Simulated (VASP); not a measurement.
Write the native input for VASP 6.6.1 that does the following.

- Task: single point
- Functional: PBE
- Potentials or basis: VASP PAW PBE potentials, release 64 (Ba_sv, Mn_pv, Bi_d, F)
- Cutoff: 520 eV
- k mesh: 6 × 6 × 4
- Occupations: gaussian, width 0.05 eV
- Spin: no spin polarisation
- Dipole correction: no
- Further INCAR settings: ALGO = Normal; EDIFF = 1e-06; NBANDS = 55

The structure of BaMnBiF lies in POSCAR:

```
BaMnBiF
1.0
    4.1640139805      0.0000000000      0.0000000000
    0.0000000000      4.1640139805      0.0000000000
    0.0000000000      0.0000000000     10.3052988943
Ba Mn Bi F
2 2 2 2
Direct
    0.0000000000      0.5000000000      0.6531317171
    0.5000000000      0.0000000000      0.3468682829
    0.5000000000      0.5000000000      0.0000000000
    0.0000000000      0.0000000000      0.0000000000
    0.0000000000      0.5000000000      0.1576087207
    0.5000000000      0.0000000000      0.8423912793
    0.5000000000      0.5000000000      0.5000000000
    0.0000000000      0.0000000000      0.5000000000
```

One way to write it, as run:

INCAR

```
SYSTEM = BaMnBiF
ALGO = Normal
EDIFF = 1E-6
ENCUT = 520
GGA = PE
ISIF = 2
ISMEAR = 0
LASPH = .TRUE.
LCHARG = .FALSE.
LREAL = .FALSE.
LWAVE = .FALSE.
NBANDS = 55
NELM = 80
PREC = Accurate
SIGMA = 0.05
```

KPOINTS

```
k-points
0
G
  6 6 4
  0 0 0
```

Potentials or basis: VASP PAW PBE potentials, release 64 (Ba_sv, Mn_pv, Bi_d, F).

Launch:

```sh
$ cat potpaw_PBE.64/Ba_sv/POTCAR potpaw_PBE.64/Mn_pv/POTCAR potpaw_PBE.64/Bi_d/POTCAR potpaw_PBE.64/F/POTCAR > POTCAR
$ mpirun -np 1 vasp_std > vasp.out
```

Results of the run:

```yaml
Pressure: 3.2 GPa
Largest_force: 0.148 eV/Å
Band_gap_on_the_k_mesh: zero (bands 45 and 46 overlap by 0.68 eV)
```

Caveat: the cell stands under pressure; spin-orbit coupling is left out, which moves the levels of the heavy elements; the run has no spin polarisation.

Run time: 2.9 min on 1 thread of Intel(R) Xeon(R) 6975P-C (Granite Rapids), on a shared host, peak memory 0.44 GiB.
